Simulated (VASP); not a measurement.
A run of VASP 6.6.1 is set up as follows.

Contents of INCAR:

```
PREC = Accurate ; ENCUT = 520
EDIFF = 1E-6 ; ISMEAR = 0
SIGMA = 0.15 ; LREAL = False
LASPH = True ; NELM = 80
ALGO = Normal ; ISIF = 2
LWAVE = False ; LCHARG = False
NBANDS = 9
```

Contents of KPOINTS:

```
regular mesh
0
Gamma
  18 18 18
```

Contents of POSCAR:

```
Se
1.0
    2.9670191712      0.0000000000      0.0000000000
    0.0000000000      2.9670191712      0.0000000000
    0.0000000000      0.0000000000      2.5219662955
Se
1
Direct
    0.0000000000      0.0000000000      0.0000000000
```

Potentials or basis: VASP PAW LDA potentials, release 64 (Se).

Run with:

```sh
$ cat potpaw_LDA.64/Se/POTCAR > POTCAR
$ mpirun -np 1 vasp_std > vasp.out
```

Q: What does it give for the pressure?

A: 0.0 GPa.

Q: What does it give for the band gap on the k mesh?

A: Zero (bands 3 and 4 overlap by 5.49 eV).

Stress tensor (GPa, compression positive):
```
-5.40  0.00  0.00
 0.00 -5.40  0.00
 0.00  0.00 10.71
```

Caveat: the stress differs along the axes, from -5 to 11 GPa.

Timing: the LDA single point behind this took 49 s on one MPI rank of Intel Xeon Platinum 8488C (Sapphire Rapids). The host was shared, so the time is rough.
